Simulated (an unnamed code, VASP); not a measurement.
ZrS2: VASP beside the unnamed code

The input INCAR:

```
ALGO = Normal
DIPOL = 0.5 0.5 0.622
EDIFF = 1E-6
ENCUT = 400
GGA = CA
GGA_COMPAT = F
IDIPOL = 3
ISIF = 2
ISMEAR = 0
LASPH = T
LCHARG = F
LDIPOL = T
LREAL = F
LWAVE = F
NBANDS = 19
NELM = 120
NELMDL = -8
PREC = Accurate
SIGMA = 0.04
```

The input KPOINTS:

```
k-points
0
Gamma
  12 12 1
```

Contents of POSCAR:

```
ZrS2
1.0
    3.6115443769      0.0000000000      0.0000000000
   -1.8057721885      3.1276891773      0.0000000000
    0.0000000000      0.0000000000     23.8600000000
S Zr
2 1
Direct
    0.0000000000      0.0000000000      0.5620189078
    0.3333333333      0.6666666667      0.6827202281
    0.6666666667      0.3333333333      0.6225222921
```

Input for the unnamed code:

```yaml
crystal:
  lattice:
    - [3.6115443769, 0.0, 0.0]
    - [-1.8057721885, 3.1276891773, 0.0]
    - [0.0, 0.0, 23.86]
  atoms:
    - { symbol: S, position: [0.0, 0.0, 0.5620189078] }
    - { symbol: Zr, position: [0.6666666667, 0.3333333333, 0.6225222921] }
    - { symbol: S, position: [0.3333333333, 0.6666666667, 0.6827202281] }
basis:
  ecutwfc: 420
kpoints:
  mp_grid: { grid: [12, 12, 1] }
hamiltonian:
  xc: lda
  pseudopotentials: { kind: paw, paw: { folder: soft_1 } }
scf:
  occupations: { method: gaussian, width: 0.04 }
  n_extra_bands: 7
  max_iter: 160
output:
  forces: true
  eigenvalues: true
  write_density: true
  write_potential: true
  elf: true
  volumetric_format: npy
efield:
  axis: 3
  dipole_correction: true
```

Alike in both runs: task single point; functional LDA; k mesh 12 × 12 × 1; occupations gaussian, width 0.04 eV; no spin polarisation.

|  | VASP | unnamed code |
| --- | --- | --- |
| version | VASP 6.6.1 | unnamed code |
| potentials or method | VASP PAW LDA potentials, release 64 (S, Zr_sv) | scalar-relativistic, plane waves, PAW |
| plane-wave cutoff (eV) | 400 | 420 |
| valence electrons in the cell | 24 | 24 |

|  | VASP | unnamed code | unnamed code less VASP |
| --- | --- | --- | --- |
| gap on the k mesh at the Fermi level (eV) | 0.97 | 0.98 | +0.006 |
| least direct gap on the mesh (eV) | 1.56 | 1.57 | +0.002 |
| rms of the force components (eV/Å) | 0.025 | 0.026 | +0.0015 |

The unnamed code warns that its potentials were made for another functional, while VASP's fit it. LDA's correlation is that of Perdew and Zunger in VASP and of Perdew and Wang (1992) in the unnamed code. The unnamed code's warnings: xc potential rough in thin density.

How long it took:

- unnamed code: 6.3 s of wall time on 2 threads of an Arm Neoverse V1, started by `dft run input.yaml --threads 2 --pin off --max-ram 5120MiB --backend cpu --events-out ev --progress --plain --runs-dir out`.

Each time is that of a single run on a shared host, so it is rough. A run may also have computed things that aren't shown. The unnamed code was a development build. These times show the scale of the cost.
